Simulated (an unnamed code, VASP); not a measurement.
## Two plane-wave programs on Ge2Sb2Te

```
Ge Sb Te
1.0
     8.23806    0.00000    0.00000
     0.00000    8.23806    0.00000
     0.00000    0.00000    3.67104
Ge Sb Te
4 4 2
Direct
  0.35140 0.14860 0.00000
  0.14860 0.64860 0.00000
  0.85140 0.35140 0.00000
  0.64860 0.85140 0.00000
  0.64548 0.14548 0.50000
  0.35452 0.85452 0.50000
  0.85452 0.64548 0.50000
  0.14548 0.35452 0.50000
  0.50000 0.50000 0.00000
  0.00000 0.00000 0.00000
```

Change from the starting cell: species swapped into the Nd2InRh2 type (P4/mbm, No. 127).

Alike in both runs: task relaxation of cell and atoms; functional PBE; k mesh 2 × 2 × 6; occupations gaussian, width 0.1 eV; no spin polarisation.

|  | VASP | unnamed code |
| --- | --- | --- |
| version | VASP 6.6.1 | unnamed code |
| potentials or method | VASP PAW PBE potentials, release 64 (Ge_d, Sb, Te) | scalar-relativistic, plane waves, PAW |
| plane-wave cutoff (eV) | 600 | 420 |
| valence electrons in the cell | 88 | 148 |

The unnamed code gave:

| Property | Result |
| --- | --- |
| gap on the k mesh at the Fermi level, each at its own relaxed structure (eV) | none |
| relaxed volume (Å³/atom) | 24.70 |
| relaxed length of the cell vector where the two differ most in proportion (Å) | 3.633 |

Q: Which values does VASP return?

A: gap on the k mesh at the Fermi level, each at its own relaxed structure (eV): none; relaxed volume (Å³/atom): 24.64; relaxed length of the cell vector where the two differ most in proportion (Å): 3.629.

A gap of «none» marks a metal or a gap that the smearing closes. VASP's potentials hold 88 valence electrons a cell and the unnamed code's 148, so a difference there can come from the potentials and not from the codes.

The k mesh is coarse, so the values compare programs but aren't converged. Spin-orbit coupling is off throughout.

How long it took:

- unnamed code: 155 s of wall time on 1 thread of an AMD EPYC (Zen 3), started by `dft run input.yaml --threads 1 --pin off --max-ram 2560MiB --backend cpu --events-out ev --progress --plain --runs-dir out`.

Each run was timed once on a host shared with other jobs, which can slow it. The unnamed code's time covers its whole relaxation, of 4 steps. The unnamed code was a development build.
